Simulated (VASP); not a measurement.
# WSe2 (Cm) in VASP: a series of runs

Aim: see how the results for WSe2 move with the level of theory and the settings. Levels: PBEsol, PBEsol+U. Tasks: single point.

Everything below comes from runs of VASP 6.6.1. Logs are shortened: lines on timing, memory, paths and dates and some standing lists are left out, and cuts for length are marked.

## 1. The cell of the first run

Symmetry: Cm, No. 8, monoclinic system. Conventional cell: a = 5.666 Å, b = 3.271 Å, c = 13.430 Å, α = 90.00°, β = 100.13°, γ = 90.00°. Within 3.3 Å of W (site symmetry m) lie 6 Se at 2.52 Å and 6 W at 3.27 Å. Within 2.9 Å of W (site symmetry m) lie 6 Se at 2.19 to 2.74 Å. Within 2.9 Å of Se (site symmetry m) lie 3 W at 2.19 to 2.74 Å. Within 3.4 Å of Se (site symmetry m) lie 3 W at 2.52 Å and 7 Se at 3.27 to 3.35 Å. Within 3.3 Å of Se (site symmetry m) lie 3 W at 2.52 Å and 6 Se at 3.27 Å. Within 3.4 Å of Se (site symmetry m) lie 3 W at 2.52 Å and 7 Se at 3.27 to 3.35 Å.

## 2. Single point, PBEsol (the part above a cut slid along it)

Input file INCAR:

```
  ALGO = Normal
  EDIFF = 1E-6
  ENCUT = 520
  GGA = PS
  ISIF = 2
  ISMEAR = 0
  LASPH = T
  LCHARG = F
  LREAL = F
  LWAVE = F
  NBANDS = 35
  NELM = 100
  PREC = Accurate
  SIGMA = 0.05
```

Input file KPOINTS:

```
k-points
0
Gamma
  9 9 2
```

Input file POSCAR:

```
WSe2
1.0
   -3.2711504052      0.0000000000      0.0000000000
   -1.6355752026     -2.8328993505      0.0000000000
   -2.0446325608     -1.1804691594     13.2206689562
W Se
2 4
Direct
    0.0986062233      0.0986062233      0.5633000000
    0.6402895567      0.6402895567      0.0633000000
   -0.0569837983     -0.0569837983      0.9366861811
    0.4846995350      0.4846995350      0.4366861811
    0.2541962450      0.2541962450      0.1899138189
    0.3791795783      0.3791795783      0.6899138189
```

Potentials or basis: VASP PAW PBE potentials, release 64 (W_sv, Se).

Run with:

```
cat potpaw_PBE.64/W_sv/POTCAR potpaw_PBE.64/Se/POTCAR > POTCAR
mpirun -np 1 vasp_std > vasp.out
```

OUTCAR:

```text
EDIFF = 1E-6
   ENCUT = 520
   GGA = PS
   ISIF = 2
   ISMEAR = 0
   LASPH = T
   LREAL = F
   NELM = 100
   PREC = Accurate

 ion  position               nearest neighbor table
   1  0.099  0.099  0.563-   4 2.52   4 2.52   6 2.52   6 2.52   6 2.52   4 2.52
   2  0.640  0.640  0.063-   3 2.19   5 2.52   5 2.52   5 2.52   3 2.74   3 2.74
   3  0.943  0.943  0.937-   2 2.19   2 2.74   2 2.74
   4  0.485  0.485  0.437-   1 2.52   1 2.52   1 2.52
   5  0.254  0.254  0.190-   2 2.52   2 2.52   2 2.52
   6  0.379  0.379  0.690-   1 2.52   1 2.52   1 2.52

  LATTYP: Found a base centered monoclinic cell.
 ALAT       =     5.6657987010
 B/A-ratio  =     0.5773502692
 C/A-ratio  =     2.3703316427
 COS(beta)  =    -0.1757981847

  Lattice vectors:

 A1 = (   3.2711504052,   0.0000000000,   0.0000000000)
 A2 = (   1.6355752026,   2.8328993505,   0.0000000000)
 A3 = (  -2.0446325608,  -1.1804691594,  13.2206689562)

Analysis of symmetry for initial positions (statically):
=====================================================================
 Subroutine PRICEL returns:
 Original cell was already a primitive cell.

 Routine SETGRP: Setting up the symmetry group for a
 base centered monoclinic supercell.

 Subroutine GETGRP returns: Found  2 space group operations
 (whereof  2 operations were pure point group operations)
 out of a pool of  4 trial point group operations.

The static configuration has the point symmetry C_1h.

Analysis of symmetry for dynamics (positions and initial velocities):
=====================================================================
 Subroutine PRICEL returns:
 Original cell was already a primitive cell.

 Routine SETGRP: Setting up the symmetry group for a
 base centered monoclinic supercell.

 Subroutine GETGRP returns: Found  2 space group operations
 (whereof  2 operations were pure point group operations)
 out of a pool of  4 trial point group operations.

The dynamic configuration has the point symmetry C_1h.

 Subroutine INISYM returns: Found  2 space group operations
 (whereof  2 operations are pure point group operations),
 and found     1 'primitive' translations

----------------------------------------------------------------------------------------

                                     Primitive cell

  volume of cell :     122.5138

  direct lattice vectors                    reciprocal lattice vectors
    -3.271150405  0.000000000  0.000000000    -0.305702849  0.176497622 -0.031518829
    -1.635575203 -2.832899350  0.000000000     0.000000000 -0.352995245 -0.031518829
    -2.044632561 -1.180469159 13.220668956     0.000000000  0.000000000  0.075639138

  length of vectors
     3.271150405  3.271150405 13.429821942     0.354399604  0.354399604  0.075639138

  position of ions in fractional coordinates (direct lattice)
     0.098606223  0.098606223  0.563300000
     0.640289557  0.640289557  0.063300000
     0.943016202  0.943016202  0.936686181
     0.484699535  0.484699535  0.436686181
     0.254196245  0.254196245  0.189913819
     0.379179578  0.379179578  0.689913819

  ion indices of the primitive-cell ions
   primitive index   ion index
                 1           1
                 2           2
                 3           3
                 4           4
                 5           5
                 6           6

----------------------------------------------------------------------------------------

 KPOINTS: k-points

Automatic generation of k-mesh.
 Grid dimensions read from file:
 generate k-points for:    9    9    2

 Generating k-lattice:

  Cartesian coordinates                     Fractional coordinates (reciprocal lattice)
    -0.033966983  0.019610847 -0.003502092     0.111111111 -0.000000000 -0.000000000
     0.000000000 -0.039221694 -0.003502092     0.000000000  0.111111111 -0.000000000
     0.000000000  0.000000000  0.037819569     0.000000000  0.000000000  0.500000000

  Length of vectors
     0.039377734  0.039377734  0.037819569

  Shift w.r.t. Gamma in fractional coordinates (k-lattice)
     0.000000000  0.000000000  0.000000000

 Subroutine IBZKPT returns following result:
 ===========================================

 Found     50 irreducible k-points:

 Following reciprocal coordinates:
            Coordinates               Weight
  0.000000  0.000000  0.000000      1.000000
  0.111111 -0.000000  0.000000      4.000000
  0.222222 -0.000000  0.000000      4.000000
  0.333333 -0.000000  0.000000      4.000000
  0.444444 -0.000000  0.000000      4.000000
  0.111111  0.111111  0.000000      2.000000
[... 16 lines left out ...]
 -0.333333  0.333333  0.000000      2.000000
  0.444444  0.444444  0.000000      2.000000
 [... further k-points ...]
   k-points           NKPTS =     50   k-points in BZ     NKDIM =     50   number of bands    NBANDS=     35
   number of dos      NEDOS =    301   number of ions     NIONS =      6
   total plane-waves  NPLWV =  57600
   dimension x,y,z NGX =    24 NGY =   24 NGZ =  100
   dimension x,y,z NGXF=    48 NGYF=   48 NGZF=  200
   ions per type =               2   4
   NGX,Y,Z   is equivalent  to a cutoff of  12.20, 12.20, 12.38 a.u.
   NGXF,Y,Z  is equivalent  to a cutoff of  24.39, 24.39, 24.76 a.u.
 SYSTEM =  unknown system
   PREC   = accura    normal or accurate (medium, high low for compatibility)
   ISTART =      0    job   : 0-new  1-cont  2-samecut
   ICHARG =      2    charge: 1-file 2-atom 10-const
   ISPIN  =      1    spin polarized calculation?
   LNONCOLLINEAR =      F non collinear calculations
   LSORBIT =      F    spin-orbit coupling
   LASPH  =      T    aspherical Exc in radial PAW
   ENCUT  =  520.0 eV  38.22 Ry    6.18 a.u.   6.08  6.08 24.97*2*pi/ulx,y,z
   NELM   =    100;   NELMIN=  2; NELMDL= -5     # of ELM steps
   EDIFF  = 0.1E-05   stopping-criterion for ELM
   LREAL  =      F    real-space projection
   EDIFFG = 0.1E-04   stopping-criterion for IOM
   NSW    =      0    number of steps for IOM
   IBRION =     -1    ionic relax: 0-MD 1-quasi-New 2-CG
   NFREE  =      0    steps in history (QN), initial steepest desc. (CG)
   ISIF   =      2    stress and relaxation
   ISYM   =      2    0-nonsym 1-usesym 2-fastsym
   POTIM  = 0.5000    time-step for ionic-motion
   TEBEG  =    0.0;   TEEND  =   0.0 temperature during run
   PSTRESS=    0.0 pullay stress
   NELECT =      52.0000    total number of electrons
   NUPDOWN=      -1.0000    fix difference up-down
   EMIN   =  10.00;   EMAX   =-10.00  energy-range for DOS
   EFERMI =   0.00;   METHOD = LEGACY
   ISMEAR =     0;   SIGMA  =   0.05  broadening in eV -4-tet -1-fermi 0-gaus
   EFERMI_NEDOS =   21; number of points for ismear=-14 and -15
   IALGO  =     38    algorithm
   IMIX   =      4    mixing-type and parameters
     AMIX     =   0.40;   BMIX     =  1.00
     AMIX_MAG =   1.60;   BMIX_MAG =  1.00
  volume/ion in A,a.u.               =      20.42       137.79
  Fermi-wavevector in a.u.,A,eV,Ry     =   1.230309  2.324947 20.594602  1.513661
  Thomas-Fermi vector in A             =   2.365163
   LORBIT       =      0    0 simple, 1 ext, 2 COOP (PROOUT), +10 PAW based schemes
   GGA     = PS    functional components
   LHFCALC =     F    Hartree Fock is set to
   AEXX    =    0.0000 exact exchange contribution
   IVDW    =     0    specifies the selected vdW correction
   LEPSILON=     F    determine dielectric tensor
   LRPA    =     F    only Hartree local field effects (RPA)
 non-spin polarized calculation
 Gauss-broadening in eV      SIGMA  =   0.05
  energy-cutoff  :      520.00
  volume of cell :      122.51
 maximum number of plane-waves:      3340
   NGX = 13   NGY = 13   NGZ = 49

 number of electron      51.9999999 magnetization

 Free energy of the ion-electron system (eV)
  ---------------------------------------------------
  ext. energy  EPLUGINS =         0.00000000
  ---------------------------------------------------
  free energy    TOTEN  =       -44.84291497 eV

  energy without entropy =      -44.84156479  energy(sigma->0) =      -44.84223988

 E-fermi :   6.7126     XC(G=0): -10.8318

 val. band max:        6.7003888622   @ k =  -0.2222   0.2222  -0.0000
 cond. band min:       6.7302998802   @ k =  -0.3333   0.3333   0.0000
 fundamental gap:      0.0299110180
 Fermi energy:         6.7125768989

 k-point     1 :       0.0000    0.0000    0.0000
  band No.  band energies     occupation
      1     -68.1887      2.00000
      2     -68.1270      2.00000
      3     -32.5344      2.00000
      4     -32.4558      2.00000
      5     -32.3289      2.00000
      6     -32.3047      2.00000
[... 27 lines left out ...]
     34       9.5253      0.00000
     35      10.7975      0.00000

 k-point     2 :       0.1111   -0.0000    0.0000
  band No.  band energies     occupation
      1     -68.1874      2.00000
      2     -68.1257      2.00000
      3     -32.5377      2.00000
      4     -32.4501      2.00000
      5     -32.3341      2.00000
      6     -32.3339      2.00000
[... 27 lines left out ...]
     34       9.6508      0.00000
     35      11.6820      0.00000

 k-point     3 :       0.2222   -0.0000    0.0000
  band No.  band energies     occupation
      1     -68.1840      2.00000
      2     -68.1223      2.00000
      3     -32.5522      2.00000
      4     -32.4357      2.00000
      5     -32.4086      2.00000
      6     -32.3477      2.00000
[... 27 lines left out ...]
     34       9.7572      0.00000
     35      12.4230      0.00000

 k-point     4 :       0.3333   -0.0000    0.0000
  band No.  band energies     occupation
      1     -68.1802      2.00000
      2     -68.1185      2.00000
      3     -32.5818      2.00000
      4     -32.4920      2.00000
      5     -32.4192      2.00000
      6     -32.3710      2.00000
[... 27 lines left out ...]
     34      10.0831      0.00000
     35      11.6534      0.00000

 k-point     5 :       0.4444   -0.0000    0.0000
  band No.  band energies     occupation
      1     -68.1777      2.00000
      2     -68.1160      2.00000
      3     -32.6093      2.00000
      4     -32.5458      2.00000
      5     -32.4085      2.00000
      6     -32.3907      2.00000
[... 638 lines left out ...]
 k-point    22 :      -0.4444    0.3333    0.0000
  band No.  band energies     occupation
      1     -68.1767      2.00000
      2     -68.1147      2.00000
      3     -32.6690      2.00000
      4     -32.5155      2.00000
      5     -32.4219      2.00000
      6     -32.4037      2.00000
[... 27 lines left out ...]
     34      10.8225      0.00000
     35      11.4878      0.00000

 k-point    23 :      -0.3333    0.3333    0.0000
  band No.  band energies     occupation
      1     -68.1760      2.00000
      2     -68.1141      2.00000
      3     -32.6394      2.00000
      4     -32.4907      2.00000
      5     -32.4648      2.00000
      6     -32.4009      2.00000
[... 27 lines left out ...]
     34      10.7362      0.00000
     35      11.6248      0.00000

 k-point    24 :       0.4444    0.4444    0.0000
  band No.  band energies     occupation
      1     -68.1777      2.00000
      2     -68.1157      2.00000
      3     -32.6988      2.00000
      4     -32.5450      2.00000
      5     -32.4085      2.00000
      6     -32.3629      2.00000
[... 27 lines left out ...]
     34      10.4095      0.00000
     35      10.4531      0.00000

 [... further k-points ...]

------------------------ aborting loop because EDIFF is reached ----------------------------------------

  FORCE on cell =-STRESS in cart. coord.  units (eV):
  Direction    XX          YY          ZZ          XY          YZ          ZX
  --------------------------------------------------------------------------------------
  -------------------------------------------------------------------------------------
  Total        3.9193858      0.3455252      6.5184494      3.0950541      4.2675575      7.3916223
  in kB       51.2558582      4.5186141     85.2451722     40.4756407     55.8090814     96.6641103
  external PRESSURE =      47.0065481 kB  Pullay stress =       0.0000000 kB

 VOLUME and BASIS-vectors are now :
 -----------------------------------------------------------------------------
  energy-cutoff  :      520.00
  volume of cell :      122.51
      direct lattice vectors                 reciprocal lattice vectors
    -3.271150405  0.000000000  0.000000000    -0.305702849  0.176497622 -0.031518829
    -1.635575203 -2.832899350  0.000000000     0.000000000 -0.352995245 -0.031518829
    -2.044632561 -1.180469159 13.220668956     0.000000000  0.000000000  0.075639138

 POSITION                                       TOTAL-FORCE (eV/Angst)
 -----------------------------------------------------------------------------------
     -1.63558     -0.94430      7.44720        -0.003778     -0.002181     -0.001147
     -3.27115     -1.88860      0.83687         3.274717      1.890658      3.206282
     -6.54230     -3.77720     12.38362        -3.818284     -2.204487     -3.539880
     -3.27115     -1.88860      5.77328        -0.002992     -0.001727     -0.091064
     -1.63558     -0.94430      2.51079         0.560145      0.323400      0.343135
     -3.27115     -1.88860      9.12112        -0.009808     -0.005663      0.082674
 -----------------------------------------------------------------------------------
    total drift:                                0.000090      0.000052     -0.000023

  FREE ENERGIE OF THE ION-ELECTRON SYSTEM (eV)
  ---------------------------------------------------
  free  energy   TOTEN  =       -44.8429149733 eV

  energy  without entropy=      -44.8415647878  energy(sigma->0) =      -44.84223988
```

It took 2.1 min on 1 thread of AMD EPYC 9R45 (Zen 5), shared host; peak memory 0.31 GiB.

What came out:

| Property | Result |
| --- | --- |
| Free energy | -44.8429 eV |
| Pressure | 4.7 GPa |
| Largest force | 5.654 eV/Å |
| Band gap on the k mesh | zero (bands 26 and 27 overlap by 0.04 eV) |

Forces in eV/Å, atoms in the order of the input:
```
W   -0.004 -0.002 -0.001
W    3.275  1.891  3.206
Se  -3.818 -2.204 -3.540
Se  -0.003 -0.002 -0.091
Se   0.560  0.323  0.343
Se  -0.010 -0.006  0.083
```

Levels at points of the mesh, in eV from the Fermi level:
```tsv
k point	band 23	band 24	band 25	band 26	band 27	band 28	band 29	band 30
(0.00, 0.00, 0.00)	-1.96	-1.40	-1.37	-0.68	0.66	0.87	2.08	2.08
(0.00, 0.00, 0.50)	-1.92	-1.37	-1.01	-0.80	0.67	0.87	2.08	2.09
```

Caveat: the cell differs from its parent crystal (the part above a cut slid along it); the stress differs along the axes, from 0 to 9 GPa; the PAW data sets were made with another functional, which shifts forces and pressure a little; spin-orbit coupling is left out, which moves the levels of the heavy elements; this functional lacks dispersion, which binds layers or chains, so the pressure and a relaxed spacing across them are unreliable.

## 3. Single point, PBEsol (the part above a cut slid along it)

Input file INCAR:

```
SYSTEM = WSe2
ALGO = Normal
EDIFF = 1E-6
ENCUT = 520
GGA = PS
ISIF = 2
ISMEAR = 0
LASPH = .True.
LCHARG = .False.
LREAL = .False.
LWAVE = .False.
NBANDS = 35
NELM = 100
PREC = Accurate
SIGMA = 0.05
```

Input file KPOINTS:

```
k-points
0
Gamma
  9 9 2
  0 0 0
```

Input file POSCAR:

```
WSe2
1.0
   -3.2711504052      0.0000000000      0.0000000000
   -1.6355752026     -2.8328993505      0.0000000000
   -4.4979953647     -2.5969188346     13.2206689562
W Se
2 4
Direct
   -0.1830437767     -0.1830437767      0.5633000000
    0.6086395567      0.6086395567      0.0633000000
   -0.5253268889     -0.5253268889      0.9366861811
    0.2663564445      0.2663564445      0.4366861811
    0.1592393355      0.1592393355      0.1899138189
    0.0342226689      0.0342226689      0.6899138189
```

Potentials or basis: VASP PAW PBE potentials, release 64 (W_sv, Se).

Run with:

```
cat potpaw_PBE.64/W_sv/POTCAR potpaw_PBE.64/Se/POTCAR > POTCAR
mpirun -np 1 vasp_std > vasp.out
```

Run time: 2 min. Hardware: 1 thread of Intel Xeon Platinum 8488C (Sapphire Rapids), shared host; peak memory 0.34 GiB.

Results (log left out):

| Item | Value |
| --- | --- |
| Free energy | -45.3559 eV |
| Pressure | 4.1 GPa |
| Largest force | 6.283 eV/Å |
| Band gap on the k mesh | 1.10 eV (least direct gap 1.49 eV) |

Forces in eV/Å, atoms in the order of the input:
```
W    0.008  0.004  0.003
W   -4.543 -2.623  3.177
Se   4.612  2.663 -3.334
Se   0.002  0.001 -0.067
Se  -0.093 -0.053  0.152
Se   0.013  0.008  0.070
```

Stress tensor (GPa, compression positive):
```
  3.43   2.05 -10.42
  2.05   1.07  -6.01
-10.42  -6.01   7.89
```

Levels at points of the mesh, in eV from the valence-band top:
| k point | band 24 | band 25 | band 26 | band 27 | band 28 | band 29 |
| --- | --- | --- | --- | --- | --- | --- |
| (0.00, 0.00, 0.00) | -0.84 | -0.50 | 0.00 | 1.52 | 2.21 | 2.80 |
| (0.00, 0.00, 0.50) | -0.50 | -0.33 | -0.12 | 1.52 | 2.22 | 2.80 |

Caveat: the cell differs from its parent crystal (the part above a cut slid along it); the stress differs along the axes, from 1 to 8 GPa; the PAW data sets were made with another functional, which shifts forces and pressure a little; spin-orbit coupling is left out, which moves the levels of the heavy elements; this functional lacks dispersion, which binds layers or chains, so the pressure and a relaxed spacing across them are unreliable. A k mesh can miss the band edges.

[end of part 1 of 2]

The gap in the log of VASP goes by the Fermi energy; the results here count the filled bands.